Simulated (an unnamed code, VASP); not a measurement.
**Two plane-wave programs on Zn4HO4**

```
Zn O H
1.0
     5.60988    0.00000    0.00000
     0.00000    5.60988    0.00000
     0.00000    0.00000    3.27903
Zn O H
4 4 1
Direct
  0.18163 0.18163 0.50000
  0.81837 0.81837 0.50000
  0.68163 0.31837 0.00000
  0.31837 0.68163 0.00000
  0.81847 0.18153 0.50000
  0.18153 0.81847 0.50000
  0.68153 0.68153 0.00000
  0.31847 0.31847 0.00000
  0.99992 0.81837 0.50000
```

Alike in both runs: task single point; functional PBE; k mesh 4 × 4 × 8; occupations gaussian, width 0.05 eV; no spin polarisation.

```csv
,VASP,unnamed code
version,VASP 6.6.1,unnamed code
potentials or method,"VASP PAW PBE potentials, release 64 (Zn, O, H)","scalar-relativistic, plane waves, PAW"
plane-wave cutoff (eV),520,420
valence electrons in the cell,73,73
```

The unnamed code gave:

| Item | Value |
| --- | --- |
| gap on the k mesh at the Fermi level (eV) | none |
| pressure (GPa) | 22.3 |
| traceless stress, the component that is largest in VASP (GPa) | 30.10 |
| rms of the force components (eV/Å) | 6.732 |

**Question.** Estimate VASP's values.

**Answer.** gap on the k mesh at the Fermi level (eV): none; pressure (GPa): 24.0; traceless stress, the component that is largest in VASP (GPa): 32.00; rms of the force components (eV/Å): 7.130.

Atom by atom the forces differ by 0.400 eV/Å (rms over components). A gap of «none» marks a metal or a gap that the smearing closes. The functional is the same, so the differences come from potentials, cutoffs and numerics.

How long it took:

|  | VASP | unnamed code |
| --- | --- | --- |
| wall time | not given | 24 s |
| run on | 1 core | 4 threads |
| processor | Intel Xeon 6975P-C (Granite Rapids) | Arm Neoverse N1 |
| launch command | `mpirun -np 1 vasp_std > vasp.out` | `dft run input.yaml --threads 4 --pin off --max-ram 8192MiB --backend cpu --events-out ev --progress --plain --runs-dir out` |

Each time is that of a single run on a host shared with other jobs, which can slow it. A time includes anything else that the run computed. The unnamed code was a development build.
